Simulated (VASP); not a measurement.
# Si (a cell with a defect) in VASP: further runs, part 2 of 2

VASP 6.6.1. Earlier steps stand in the parts before.

**3. Single point, PBE**

File INCAR:

```
SYSTEM = Si
ALGO = Normal
EDIFF = 1E-6
ENCUT = 400
GGA = PE
GGA_COMPAT = .FALSE.
ISIF = 2
ISMEAR = -1
LASPH = .TRUE.
LCHARG = .TRUE.
LELF = .TRUE.
LREAL = .FALSE.
LVHAR = .TRUE.
LWAVE = .FALSE.
NBANDS = 48
NELM = 120
PREC = Accurate
SIGMA = 0.02
```

File KPOINTS:

```
k-points
0
G
  2 2 2
  0 0 0
```

File POSCAR:

```
Si
1.0
    0.0000000000      5.4300000000      5.4300000000
    5.4300000000      0.0000000000      5.4300000000
    5.4300000000      5.4300000000      0.0000000000
Si
17
Direct
   -0.0088248619     -0.0079915285      0.0246075506
    0.1215057090      0.1224928177      0.1350696133
    0.0003818600      0.0012557090      0.5074941989
    0.1154686004      0.1161531308      0.6520623389
    0.0166212707      0.4936757827     -0.0041840700
    0.1214856354      0.6207195212      0.1350869245
    0.0003444751      0.4907151934      0.5075216390
    0.1638262431      0.6072523941      0.6215080110
    0.4927648250      0.0175060773     -0.0041567219
    0.6198378453      0.1224061694      0.1351133517
    0.4900768877      0.0010680479      0.5075848066
    0.6064081031      0.1647885820      0.6214758748
    0.4927569982      0.4936652855     -0.0041474217
    0.6494427256      0.6502705341      0.0498084715
    0.5223279006      0.5233118785      0.4308142726
    0.6063761510      0.6071326888      0.6214730203
    0.7875381215      0.7882152855      0.6358685083
```

Potentials or basis: VASP PAW PBE potentials, release 64 (Si).

Run with:

```bash
$ cat potpaw_PBE.64/Si/POTCAR > POTCAR
$ mpirun -np 1 vasp_std > vasp.out
```

OUTCAR:

```text
SYSTEM = Si
   EDIFF = 1E-6
   ENCUT = 400
   GGA = PE
   ISIF = 2
   ISMEAR = -1
   LASPH = .TRUE.
   LREAL = .FALSE.
   NELM = 120
   PREC = Accurate

 ion  position               nearest neighbor table
   1  0.991  0.992  0.025-   2 2.33   6 2.33  10 2.33   4 2.34
   2  0.122  0.122  0.135-   1 2.33   5 2.33   9 2.33   3 2.34
   3  0.000  0.001  0.507-   2 2.34   4 2.35  17 2.40  12 2.48   8 2.48
   4  0.115  0.116  0.652-   1 2.34   3 2.35   7 2.35  11 2.35
   5  0.017  0.494  0.996-   6 2.33   2 2.33  14 2.35   8 2.35
   6  0.121  0.621  0.135-   1 2.33   5 2.33  13 2.33   7 2.34
   7  0.000  0.491  0.508-   6 2.34   4 2.35  17 2.40  16 2.48   8 2.48
   8  0.164  0.607  0.622-  15 2.30   5 2.35  17 2.47   3 2.48   7 2.48
   9  0.493  0.018  0.996-  10 2.33   2 2.33  14 2.35  12 2.35
  10  0.620  0.122  0.135-   1 2.33   9 2.33  13 2.33  11 2.34
  11  0.490  0.001  0.508-  10 2.34   4 2.35  17 2.40  16 2.48  12 2.48
  12  0.606  0.165  0.621-  15 2.30   9 2.35  17 2.47  11 2.48   3 2.48
  13  0.493  0.494  0.996-  10 2.33   6 2.33  14 2.35  16 2.35
  14  0.649  0.650  0.050-   5 2.35   9 2.35  13 2.35  15 2.39  17 2.60
  15  0.522  0.523  0.431-   8 2.30  12 2.30  16 2.30  14 2.39
[... 206 lines left out ...]
  band No.  band energies     occupation
      1      -6.2319      2.00000
      2      -3.8636      2.00000
      3      -3.5882      2.00000
      4      -3.5869      2.00000
      5      -3.4091      2.00000
      6      -2.7428      2.00000
[... 381 lines left out ...]
     45      10.2941      0.00000
     46      10.3981      0.00000
 [bands above 46 left out]

------------------------ aborting loop because EDIFF is reached ----------------------------------------

  FORCE on cell =-STRESS in cart. coord.  units (eV):
  Direction    XX          YY          ZZ          XY          YZ          ZX
  --------------------------------------------------------------------------------------
  -------------------------------------------------------------------------------------
  Total        8.6785133      8.6951942      8.6736617     -0.9929094      0.9916513      0.9893074
  in kB       43.4236607     43.5071250     43.3993850     -4.9681045      4.9618094      4.9500814
  external PRESSURE =      43.4433903 kB  Pullay stress =       0.0000000 kB

 VOLUME and BASIS-vectors are now :
 -----------------------------------------------------------------------------
  energy-cutoff  :      400.00
  volume of cell :      320.21
      direct lattice vectors                 reciprocal lattice vectors
     0.000000000  5.430000000  5.430000000    -0.092081031  0.092081031  0.092081031
     5.430000000  0.000000000  5.430000000     0.092081031 -0.092081031  0.092081031
     5.430000000  5.430000000  0.000000000     0.092081031  0.092081031 -0.092081031

 POSITION                                       TOTAL-FORCE (eV/Angst)
 -----------------------------------------------------------------------------------
      5.52023      5.51570     10.76869         0.001871     -0.002773     -0.002980
      1.39856      1.39320      1.32491         0.000157      0.007079     -0.001450
      2.76251      2.75777      0.00889        -0.002665     -0.004930     -0.002177
      4.17141      4.16769      1.25771        -0.002661     -0.000596      0.003063
      8.08794      5.49753      2.77091        -0.000323      0.000718      0.000522
      4.10403      1.39319      4.03017         0.001856      0.007643      0.000806
[... 9 lines left out ...]
      6.67133      6.66722      6.58935         0.005475      0.005652      0.006951
      7.73278      7.72910      8.55634        -0.001084     -0.005875     -0.000100
 -----------------------------------------------------------------------------------
    total drift:                               -0.000001      0.000058      0.000010

  FREE ENERGIE OF THE ION-ELECTRON SYSTEM (eV)
  ---------------------------------------------------
  free  energy   TOTEN  =       -87.7076372053 eV

  energy  without entropy=      -87.6961942130  energy(sigma->0) =      -87.70191571
```

OSZICAR:

```text
N       E                     dE             d eps       ncg     rms          rms(c)
DAV:   1     0.139558454718E+03    0.13956E+03   -0.22404E+04   768   0.948E+02
DAV:   2    -0.762760744982E+02   -0.21583E+03   -0.20514E+03   928   0.158E+02
DAV:   3    -0.889710103614E+02   -0.12695E+02   -0.12448E+02   992   0.346E+01
DAV:   4    -0.892314400049E+02   -0.26043E+00   -0.25872E+00   960   0.604E+00
DAV:   5    -0.892372669425E+02   -0.58269E-02   -0.58236E-02   952   0.862E-01    0.144E+01
DAV:   6    -0.881363842276E+02    0.11009E+01   -0.86780E-01   904   0.286E+00    0.875E+00
DAV:   7    -0.876983902448E+02    0.43799E+00   -0.10873E+00   896   0.314E+00    0.110E+00
DAV:   8    -0.877056073959E+02   -0.72172E-02   -0.72475E-02   952   0.968E-01    0.474E-01
DAV:   9    -0.877062063131E+02   -0.59892E-03   -0.85536E-03   920   0.315E-01    0.265E-01
DAV:  10    -0.877072465828E+02   -0.10403E-02   -0.19643E-03   912   0.153E-01    0.118E-01
DAV:  11    -0.877075923143E+02   -0.34573E-03   -0.40315E-04   896   0.732E-02    0.441E-02
DAV:  12    -0.877076325772E+02   -0.40263E-04   -0.54119E-05   912   0.270E-02    0.987E-03
DAV:  13    -0.877076367672E+02   -0.41900E-05   -0.69246E-06   896   0.958E-03    0.370E-03
DAV:  14    -0.877076372053E+02   -0.43810E-06   -0.41617E-07   584   0.238E-03
   1 F= -.87707637E+02 E0= -.87701916E+02  d E =-.114430E-01
```

Wall time 2.3 min (1 thread of Intel Xeon (Emerald Rapids), shared host); peak memory 0.34 GiB.

Results:

```
Free energy            : -87.7076 eV
Pressure               : 4.3 GPa
Largest force          : 0.019 eV/Å
Band gap on the k mesh : zero (bands 34 and 35 overlap by 0.08 eV)
```

Forces in eV/Å, atoms in the order of the input:
```
Si   0.002 -0.003 -0.003
Si   0.000  0.007 -0.001
Si  -0.003 -0.005 -0.002
Si  -0.003 -0.001  0.003
Si   0.000  0.001  0.001
Si   0.002  0.008  0.001
Si   0.001 -0.005  0.002
Si  -0.001 -0.003  0.001
Si   0.000 -0.001  0.002
Si   0.003  0.003 -0.002
Si  -0.003 -0.006  0.003
Si  -0.006  0.004 -0.004
Si  -0.002 -0.001  0.000
Si  -0.004 -0.010  0.003
Si   0.010  0.012 -0.010
Si   0.005  0.006  0.007
Si  -0.001 -0.006  0.000
```

Levels at points of the mesh, in eV from the Fermi level:
```tsv
k point	band 32	band 33	band 34	band 35	band 36	band 37
(0.00, 0.00, 0.00)	-0.72	-0.72	-0.51	-0.07	-0.06	0.25
(0.50, 0.00, 0.00)	-1.36	-0.88	-0.17	0.18	0.70	0.92
(0.00, 0.50, 0.00)	-1.36	-0.88	-0.17	0.18	0.70	0.92
(0.00, 0.00, 0.50)	-1.32	-1.32	-0.27	0.37	0.37	1.18
(0.50, 0.50, 0.50)	-1.36	-0.88	-0.17	0.18	0.70	0.92
(0.50, 0.50, 0.00)	-1.72	-0.79	0.01	0.38	1.28	1.45
(0.00, 0.50, 0.50)	-1.72	-0.79	0.01	0.38	1.28	1.45
(0.50, 0.00, 0.50)	-1.72	-0.79	0.01	0.38	1.28	1.45
```

Caveat: the k points lie up to 0.50 Å⁻¹ apart.
